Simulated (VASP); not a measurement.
Wanted: the native input for a VASP 6.6.1 run.

```
Task                   : single point
Functional             : PBEsol
Potentials or basis    : VASP PAW PBE potentials, release 64 (Se, W_sv)
Cutoff                 : 400 eV
k mesh                 : 12 × 12 × 1
Occupations            : gaussian, width 0.04 eV
Spin                   : no spin polarisation
Dipole correction      : yes
Further INCAR settings : ALGO = Normal; EDIFF = 1e-06; NBANDS = 20; NELMDL = -8
```

The structure of WSe2 lies in POSCAR:

```
WSe2
1.0
    3.3115609565      0.0000000000      0.0000000000
   -1.6557804783      2.8678959145      0.0000000000
    0.0000000000      0.0000000000     24.8200000000
Se W
2 1
Direct
    0.6666666667      0.3333333333      0.3148939400
    0.6666666667      0.3333333333      0.4485002377
    0.3333333333      0.6666666667      0.3817179448
```

These files were run (other wordings do the same):

INCAR

```
PREC = Accurate ; ENCUT = 400
EDIFF = 1E-6 ; ISMEAR = 0
SIGMA = 0.04 ; LREAL = F
LASPH = T ; NELM = 120
ALGO = Normal ; ISIF = 2
LWAVE = F ; LCHARG = T
LDIPOL = T ; IDIPOL = 3
DIPOL = 0.5 0.5 0.382 ; GGA = PS
LELF = T ; LVHAR = T
LVACPOTAV = T ; NBANDS = 20
GGA_COMPAT = F ; NELMDL = -8
```

KPOINTS

```
Automatic mesh
0
Gamma
  12 12 1
```

Potentials or basis: VASP PAW PBE potentials, release 64 (Se, W_sv).

Launch:

```console
$ cat potpaw_PBE.64/Se/POTCAR potpaw_PBE.64/W_sv/POTCAR > POTCAR
$ mpirun -np 1 vasp_std > vasp.out
```

It gave:

```json
{"Largest force": "0.051 eV/Å", "Band gap on the k mesh": "1.53 eV"}
```

Caveat: the PAW data sets were made with another functional, which shifts forces and pressure a little; spin-orbit coupling is left out, which moves the levels of the heavy elements.

Wall time 120 s on 1 thread of Intel(R) Xeon(R) Processor (Emerald Rapids), with other jobs on the host, peak memory 0.3 GiB.
